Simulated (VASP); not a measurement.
# Fe (Fd-3m) in VASP: notebook, part 2 of 2

VASP 6.6.1. The steps go on from the part before.

### 3 Single point, PBE, collinear spin, ferromagnetic start (volume scaled by 1.02)

Input file INCAR:

```
SYSTEM = Fe
  PREC = Accurate
  ENCUT = 520
  EDIFF = 1E-6
  ISMEAR = -1
  SIGMA = 0.03
  LREAL = .FALSE.
  LASPH = .TRUE.
  NELM = 150
  ALGO = Normal
  ISIF = 2
  LWAVE = .FALSE.
  LCHARG = .FALSE.
  ISPIN = 2
  MAGMOM = 3 3
  LORBIT = 11
  LMAXMIX = 4
  GGA = PE
  NBANDS = 19
```

Input file KPOINTS:

```
Automatic mesh
0
G
  13 13 13
  0 0 0
```

Input file POSCAR:

```
Fe
1.0
    0.0000000000      2.4522840235      2.4522840235
    2.4522840235      0.0000000000      2.4522840235
    2.4522840235      2.4522840235      0.0000000000
Fe
2
Direct
    0.0000000000      0.0000000000      0.0000000000
    0.2500000000      0.2500000000      0.2500000000
```

Potentials or basis: VASP PAW PBE potentials, release 64 (Fe).

The run is started by

```sh
$ cat potpaw_PBE.64/Fe/POTCAR > POTCAR
$ mpirun -np 1 vasp_std > vasp.out
```

OUTCAR:

```text
SYSTEM = Fe
   PREC = Accurate
   ENCUT = 520
   EDIFF = 1E-6
   ISMEAR = -1
   LREAL = .FALSE.
   LASPH = .TRUE.
   NELM = 150
   ISIF = 2
   ISPIN = 2
   LORBIT = 11
   GGA = PE

 ion  position               nearest neighbor table
   1  0.000  0.000  0.000-   2 2.12   2 2.12   2 2.12   2 2.12
   2  0.250  0.250  0.250-   1 2.12   1 2.12   1 2.12   1 2.12

  LATTYP: Found a face centered cubic cell.
 ALAT       =     4.9045680470

  Lattice vectors:

 A1 = (   0.0000000000,   2.4522840235,   2.4522840235)
 A2 = (   2.4522840235,   0.0000000000,   2.4522840235)
 A3 = (   2.4522840235,   2.4522840235,   0.0000000000)

Analysis of symmetry for initial positions (statically):
=====================================================================
 Subroutine PRICEL returns:
 Original cell was already a primitive cell.

 Routine SETGRP: Setting up the symmetry group for a
 face centered cubic supercell.

 Subroutine GETGRP returns: Found 48 space group operations
 (whereof 24 operations were pure point group operations)
 out of a pool of 48 trial point group operations.

The static configuration has the point symmetry T_d .
 The point group associated with its full space group is O_h .

Analysis of symmetry for dynamics (positions and initial velocities):
=====================================================================
 Subroutine PRICEL returns:
 Original cell was already a primitive cell.

 Routine SETGRP: Setting up the symmetry group for a
 face centered cubic supercell.

 Subroutine GETGRP returns: Found 48 space group operations
 (whereof 24 operations were pure point group operations)
 out of a pool of 48 trial point group operations.

The dynamic configuration has the point symmetry T_d .
 The point group associated with its full space group is O_h .

Analysis of structural, dynamic, and magnetic symmetry:
=====================================================================
 Subroutine PRICEL returns:
 Original cell was already a primitive cell.

 Routine SETGRP: Setting up the symmetry group for a
 face centered cubic supercell.

[... 146 lines left out ...]

 Free energy of the ion-electron system (eV)
  ---------------------------------------------------
  ext. energy  EPLUGINS =         0.00000000
  ---------------------------------------------------
  free energy    TOTEN  =       -13.98599346 eV

  energy without entropy =      -13.97868886  energy(sigma->0) =      -13.98234116

 E-fermi :   3.4249     XC(G=0): -11.4169

 val. band max:        3.4232999696   @ k =   0.3846   0.0000   0.0000
 cond. band min:       3.4503036990   @ k =   0.2308   0.2308   0.0000
 fundamental gap:      0.0270037294
 Fermi energy:         3.4249292303

 spin component 1

 k-point     1 :       0.0000    0.0000    0.0000
  band No.  band energies     occupation
      1      -3.1227      1.00000
      2       0.7716      1.00000
      3       0.7716      1.00000
      4       1.0507      1.00000
      5       1.0507      1.00000
      6       1.0507      1.00000
[... 517 lines left out ...]
     18      21.5933      0.00000
     19      23.1743      0.00000

 [... further k-points ...]

 spin component 2

 k-point     1 :       0.0000    0.0000    0.0000
  band No.  band energies     occupation
      1      -3.1227      1.00000
      2       0.7716      1.00000
      3       0.7716      1.00000
      4       1.0507      1.00000
      5       1.0507      1.00000
      6       1.0507      1.00000
[... 517 lines left out ...]
     18      21.5933      0.00000
     19      23.1743      0.00000

 [... further k-points ...]
[... 5 lines left out ...]
  --------------------------------------------------------------------------------------
  -------------------------------------------------------------------------------------
  Total       -0.7695055     -0.7695055     -0.7695055      0.0000000      0.0000000     -0.0000000
  in kB      -41.8003603    -41.8003603    -41.8003603      0.0000000      0.0000000     -0.0000000
  external PRESSURE =     -41.8003603 kB  Pullay stress =       0.0000000 kB

 VOLUME and BASIS-vectors are now :
 -----------------------------------------------------------------------------
  energy-cutoff  :      520.00
  volume of cell :       29.49
      direct lattice vectors                 reciprocal lattice vectors
     0.000000000  2.452284023  2.452284023    -0.203891554  0.203891554  0.203891554
     2.452284023  0.000000000  2.452284023     0.203891554 -0.203891554  0.203891554
     2.452284023  2.452284023  0.000000000     0.203891554  0.203891554 -0.203891554

 POSITION                                       TOTAL-FORCE (eV/Angst)
 -----------------------------------------------------------------------------------
      0.00000      0.00000      0.00000        -0.000000     -0.000000     -0.000000
      1.22614      1.22614      1.22614         0.000000      0.000000      0.000000
 -----------------------------------------------------------------------------------
    total drift:                                0.000000      0.000000      0.000000

  FREE ENERGIE OF THE ION-ELECTRON SYSTEM (eV)
  ---------------------------------------------------
  free  energy   TOTEN  =       -13.9859934553 eV

  energy  without entropy=      -13.9786888624  energy(sigma->0) =      -13.98234116

 total charge

# of ion       s       p       d       tot
------------------------------------------
    1        0.577   0.425   6.443   7.444
    2        0.577   0.425   6.443   7.444
--------------------------------------------------
tot          1.153   0.850  12.885  14.888

 magnetization (x)

# of ion       s       p       d       tot
------------------------------------------
    1       -0.000  -0.000   0.000   0.000
    2       -0.000  -0.000   0.000   0.000
--------------------------------------------------
tot         -0.000  -0.000   0.000   0.000
```

It took 91 s on 1 thread of Intel Xeon Platinum 8259CL at 2.50GHz (Skylake/Cascade Lake), shared host; peak memory 0.21 GiB.

Results:

```yaml
Free_energy: -13.9860 eV
Pressure: -4.2 GPa
Band_gap_on_the_k_mesh: zero (filled and empty bands overlap)
Net_moment: 0.00 μB per cell
Valence_electrons_inside_the_program's_atomic_spheres: Fe 7.44
```

Levels at points of the mesh, in eV from the Fermi level:
Spin up:
```
           k point  band 6  band 7  band 8  band 9  band 10  band 11
(0.00, 0.00, 0.00)   -2.37   -0.37   -0.37   -0.37     1.20     1.20
```
Spin down:
```
           k point  band 5  band 6  band 7  band 8  band 9  band 10  band 11  band 12
(0.00, 0.00, 0.00)   -2.37   -2.37   -0.37   -0.37   -0.37     1.20     1.20    14.10
```

Caveat: the starting moments collapsed, and a magnetic state may lie lower.

### 4 Single point, PBE, collinear spin, ferromagnetic start (volume scaled by 1.04)

Input file INCAR:

```
SYSTEM = Fe
ALGO     = Normal         ! electronic algorithm
EDIFF    = 1E-7           ! SCF threshold, eV
ENCUT    = 520            ! plane-wave cutoff, eV
GGA      = PE             ! functional
ISIF     = 2              ! what is computed and relaxed
ISMEAR   = -1             ! smearing method
ISPIN    = 2              ! spin polarisation
LASPH    = .True.         ! aspherical terms in the spheres
LCHARG   = .False.        ! write CHGCAR
LMAXMIX  = 4              ! l up to which the mixer works
LORBIT   = 11             ! projections on sites
LREAL    = .False.        ! projectors in reciprocal space
LWAVE    = .False.        ! write WAVECAR
MAGMOM   = 3 3            ! initial moments
NBANDS   = 19             ! bands
NELM     = 150            ! most SCF steps
PREC     = Accurate       ! precision mode
SIGMA    = 0.03           ! smearing width, eV
```

Input file KPOINTS:

```
k-points
0
Gamma
  13 13 13
  0 0 0
```

Input file POSCAR:

```
Fe
1.0
    0.0000000000      2.4682083919      2.4682083919
    2.4682083919      0.0000000000      2.4682083919
    2.4682083919      2.4682083919      0.0000000000
Fe
2
Direct
    0.0000000000      0.0000000000      0.0000000000
    0.2500000000      0.2500000000      0.2500000000
```

The run is started by

```sh
$ cat potpaw_PBE.64/Fe/POTCAR > POTCAR
$ mpirun -np 1 vasp_std > vasp.out
```

Run time: 1.8 min. Hardware: 1 thread of Intel Xeon Platinum 8259CL at 2.50GHz (Skylake/Cascade Lake), shared host; peak memory 0.22 GiB.

Results (log left out):

```
Free energy                                           : -13.9663 eV
Pressure                                              : -6.7 GPa
Band gap on the k mesh                                : zero (filled and empty bands overlap)
Net moment                                            : 0.00 μB per cell
Valence electrons inside the program's atomic spheres : Fe 7.41
```

Levels at points of the mesh, in eV from the Fermi level:
Spin up:
| k point | band 4 | band 5 | band 6 | band 7 | band 8 | band 9 | band 10 | band 11 | band 12 | band 13 |
| --- | --- | --- | --- | --- | --- | --- | --- | --- | --- | --- |
| (0.00, 0.00, 0.00) | -2.32 | -2.32 | -2.32 | -0.36 | -0.36 | -0.36 | 1.17 | 1.17 | 13.90 | 13.90 |
Spin down:
| k point | band 6 | band 7 | band 8 | band 9 | band 10 | band 11 |
| --- | --- | --- | --- | --- | --- | --- |
| (0.00, 0.00, 0.00) | -2.32 | -0.36 | -0.36 | -0.36 | 1.17 | 1.17 |

Caveat: the starting moments collapsed, and a magnetic state may lie lower.
